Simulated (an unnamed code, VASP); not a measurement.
# In: VASP beside the unnamed code

```
In
1.0
    -2.78110    2.78110    3.58464
     2.78110   -2.78110    3.58464
     2.78110    2.78110   -3.58464
In
4
Direct
  0.87500 0.37524 0.00024
  0.37500 0.87476 0.99976
  0.62476 0.62500 0.49976
  0.12524 0.12500 0.50024
```

Alike in both runs: task single point; functional PBE; k mesh 12 × 12 × 12; occupations gaussian, width 0.1 eV; no spin polarisation.

|  | VASP | unnamed code |
| --- | --- | --- |
| version | VASP 6.6.1 | unnamed code |
| potentials or method | VASP PAW PBE potentials, release 64 (In_d) | scalar-relativistic, plane waves, PAW |
| plane-wave cutoff (eV) | 520 | 420 |
| valence electrons in the cell | 52 | 52 |

VASP gave:

| Property | Result |
| --- | --- |
| gap on the k mesh at the Fermi level (eV) | none |
| pressure (GPa) | -0.1 |

**Question.** Estimate the unnamed code's values.

**Answer.** gap on the k mesh at the Fermi level (eV): none; pressure (GPa): 0.0.

A gap of «none» marks a metal or a gap that the smearing closes.

Run times:

|  | VASP | unnamed code |
| --- | --- | --- |
| wall time | not given | 218 s |
| run on | 1 core | 1 thread |
| processor | AMD EPYC 9R45 (Zen 5) | Arm Neoverse V1 |
| launch command | `mpirun -np 1 vasp_std > vasp.out` | `dft run input.yaml --threads 1 --pin off --max-ram 2560MiB --backend cpu --events-out ev --progress --plain --runs-dir out` |

Each run was timed once on a shared host, so it is rough. A time includes anything else that the run computed. The unnamed code was a development build. These times show the scale of the cost.
